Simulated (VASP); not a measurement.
The system is HfB2.

```
CELL_PARAMETERS angstrom
3.15000 0.00000 0.00000
-1.57500 2.72798 0.00000
0.00000 0.00000 3.46500
ATOMIC_POSITIONS crystal
Hf 0.00000 0.00000 0.00000
B 0.33333 0.66667 0.50000
B 0.66667 0.33333 0.50000
```

- Program: VASP 6.6.1
- Task: relaxation of cell and atoms
- Functional: LDA
- Potentials or basis: VASP PAW LDA potentials, release 64 (Hf_pv, B)
- Cutoff: 500 eV
- k mesh: 8 × 8 × 7
- Occupations: gaussian, width 0.05 eV
- Spin: no spin polarisation

At the start: pressure -10.3 GPa; volume 9.93 Å³/atom.

Task: How do energy, volume and symmetry change on relaxing?

Result: Over 4 steps the energy falls by 13.1 meV/atom and the volume is 9.53 Å³/atom (-3.9 %); space group P6/mmm (No. 191, to 0.1 Å) before and after.

The path:
```csv
step,energy change (eV),largest force (eV/Å),pressure (GPa),volume (Å³)
1,0.0000,0.0000,-10.34,29.78
2,0.0369,0.0000,16.80,27.10
3,-0.0393,0.0000,-0.15,28.62
4,-0.0393,0.0000,0.08,28.60
```

Final structure:
```
CELL_PARAMETERS angstrom
3.10522 0.00000 0.00000
-1.55261 2.68920 0.00000
0.00000 0.00000 3.42489
ATOMIC_POSITIONS crystal
Hf 0.00000 0.00000 0.00000
B 0.33333 0.66667 0.50000
B 0.66667 0.33333 0.50000
```

Timing: the LDA cell relaxation behind this (3 atoms in its input) took 38 s on one MPI rank of Intel Xeon 8481C. The command was `mpirun -np 1 vasp_std > vasp.out`. The host was shared, so the time is rough.
